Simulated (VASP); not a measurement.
Runs of VASP 6.6.1 on CaO. It takes space group Pm-3m (No. 221, cubic). The conventional cell has a = 2.903 Å, b = 2.903 Å, c = 2.903 Å, α = 90.00°, β = 90.00°, γ = 90.00°. Ca (site symmetry m-3m) has 8 O at 2.51 Å and 6 Ca at 2.90 Å within 3.3 Å. O (site symmetry m-3m) has 8 Ca at 2.51 Å and 6 O at 2.90 Å within 3.3 Å. 

```tsv
level	k mesh	cutoff (eV)	smearing	grid for exact exchange (PRECFOCK)	share of exact exchange	screening parameter	gap on the mesh (eV)	pressure (GPa)
PBE-based screened hybrid with 50 % exact exchange	4 × 4 × 4	520	gaussian 0.01 eV	Normal	0.5	0.5 1/Å	4.86	-0.9
PBE-based screened hybrid with 40 % exact exchange	4 × 4 × 4	520	gaussian 0.01 eV	Normal	0.4	0.5 1/Å	4.42	(b)
PBE	6 × 6 × 6	600	methfessel-paxton 0.396 eV	-	-	-	2.76	(c)
HSE06	4 × 4 × 4	520	gaussian 0.01 eV	Normal	0.25	0.2079 1/Å	4.47	1.3
PBE-based screened hybrid with 30 % exact exchange	4 × 4 × 4	520	gaussian 0.01 eV	Normal	0.3	0.1 1/Å	(a)	0.4
```

Alike in all rows: task single point; potentials or basis VASP PAW PBE potentials, release 64 (Ca_sv, O); no spin polarisation; cell as given.

**Question.** Fill in the values left out.

**Answer.** (a) 5.30; (b) 0.2; (c) 4.1.

Caveats: some runs use coarse meshes; the structure was generated, so it needn't be the stable form of CaO; the PAW data sets were made with another functional, which shifts forces and pressure a little (at least some runs); the cell stands under pressure (at least some runs).

A k mesh can miss the band edges.

Time and hardware: 5 timed runs behind this (inputs of 2 atoms) took 8.8 s to 4.4 min of wall time each (median 3.7 min), on one MPI rank of Intel Xeon Platinum 8259CL (Skylake/Cascade Lake). For example: PBE single point, 8.8 s; HSE06 single point, 4.4 min. Launch command: `mpirun -np 1 vasp_std > vasp.out`. The times give a sense of scale, and aren't a controlled comparison. The hosts were shared with other jobs, which can slow a run.
